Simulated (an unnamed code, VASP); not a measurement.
**Two plane-wave programs on ScAlH6**

File POSCAR:

```
ScAlH6
1.0
    2.9826108635      1.7220111849      1.9016883137
   -2.9826108635      1.7220111849      1.9016883137
    0.0000000000     -3.4440223698      1.9016883137
Sc Al H
1 1 6
Direct
    0.5000000000      0.5000000000      0.5000000000
    0.0000000000      0.0000000000      0.0000000000
    0.9408784203      0.3170569831      0.3170569831
    0.3170569831      0.9408784203      0.3170569831
    0.3170569831      0.3170569831      0.9408784203
    0.0591215797      0.6829430169      0.6829430169
    0.6829430169      0.0591215797      0.6829430169
    0.6829430169      0.6829430169      0.0591215797
```

INCAR.step1

```
PREC     = Accurate       # precision mode
ENCUT    = 520            # plane-wave cutoff, eV
ISMEAR   = -1             # smearing method
SIGMA    = 0.03           # smearing width, eV
LREAL    = False          # projectors in reciprocal space
LASPH    = True           # aspherical terms in the spheres
NELM     = 100            # most SCF steps
NBANDS   = 20             # bands
GGA      = PE             # functional
ALGO     = Normal         # electronic algorithm
EDIFF    = 1E-4           # SCF threshold, eV
LWAVE    = True           # write WAVECAR
LCHARG   = False          # write CHGCAR
```

File INCAR.step2:

```
PREC     = Accurate       # precision mode
ENCUT    = 520            # plane-wave cutoff, eV
EDIFF    = 1E-7           # SCF threshold, eV
ISMEAR   = -1             # smearing method
SIGMA    = 0.03           # smearing width, eV
LREAL    = False          # projectors in reciprocal space
LASPH    = True           # aspherical terms in the spheres
NELM     = 100            # most SCF steps
ALGO     = Normal         # electronic algorithm
ISIF     = 2              # what is computed and relaxed
LWAVE    = False          # write WAVECAR
LCHARG   = False          # write CHGCAR
METAGGA  = R2SCAN         # meta-GGA
LMIXTAU  = True         
LUSE_VDW = True         
IVDW_NL  = 2            
BPARAM   = 11.95        
CPARAM   = 0.0093       
NBANDS   = 20             # bands
ISTART   = 1
```

Contents of KPOINTS:

```
Automatic mesh
0
Gamma
  8 8 8
```

Input for the unnamed code:

```yaml
crystal:
  lattice:
    - [2.9826108635, 1.7220111849, 1.9016883137]
    - [-2.9826108635, 1.7220111849, 1.9016883137]
    - [0.0, -3.4440223698, 1.9016883137]
  atoms:
    - { symbol: Sc, position: [0.5, 0.5, 0.5] }
    - { symbol: Al, position: [0.0, 0.0, 0.0] }
    - { symbol: H, position: [0.9408784203, 0.3170569831, 0.3170569831] }
    - { symbol: H, position: [0.3170569831, 0.9408784203, 0.3170569831] }
    - { symbol: H, position: [0.3170569831, 0.3170569831, 0.9408784203] }
    - { symbol: H, position: [0.0591215797, 0.6829430169, 0.6829430169] }
    - { symbol: H, position: [0.6829430169, 0.0591215797, 0.6829430169] }
    - { symbol: H, position: [0.6829430169, 0.6829430169, 0.0591215797] }
kpoints:
  mp_grid: { grid: [8, 8, 8] }
  band_path:
    path:
      - [0.0, 0.0, 0.0]
      - [0.5, 0.0, 0.0]
      - [0.5, -0.5, 0.5]
      - [0.3699283364, -0.6300716636, 0.3699283364]
      - [0.5, -0.5, 0.0]
    npoints: 1
hamiltonian:
  xc: r2scan
  dispersion: rvv10
scf:
  occupations: { method: fermi_dirac, width: 0.03 }
  n_extra_bands: 6
output:
  forces: true
  stress: true
  eigenvalues: true
```

Alike in both runs: task single point; functional r2SCAN; dispersion rVV10; k mesh 8 × 8 × 8; occupations fermi-dirac, width 0.03 eV; no spin polarisation.

|  | VASP | unnamed code |
| --- | --- | --- |
| version | VASP 6.6.1 | unnamed code |
| potentials or method | VASP PAW PBE potentials, release 64 (Sc_sv, Al, H) | plane waves, PAW |
| plane-wave cutoff (eV) | 520 | 500 |
| valence electrons in the cell | 20 | 20 |

The unnamed code gave:

```
gap on the k mesh at the Fermi level (eV) : 1.60
pressure (GPa)                            : 0.0
rms of the force components (eV/Å)        : 0.000
```

Which values does VASP return?

gap on the k mesh at the Fermi level (eV): 1.60; pressure (GPa): 0.0; rms of the force components (eV/Å): 0.010.

VASP's potentials were made for PBE, not for r2SCAN. Atom by atom the forces differ by 0.010 eV/Å (rms over components).

Run times:

|  | unnamed code | VASP |
| --- | --- | --- |
| wall time | 4 s | not given |
| run on | 4 threads | 1 core |
| processor | Arm Neoverse V2 | Intel Xeon 6975P-C (Granite Rapids) |
| launch command | `dft run input.yaml --threads 4 --pin off --max-ram 4608MiB --backend cpu --events-out ev --progress --plain --runs-dir out` | `mpirun -np 1 vasp_std > vasp.out` |

Each run was timed once on a host shared with other jobs, which can slow it. A time includes anything else that the run computed. The unnamed code was a development build.
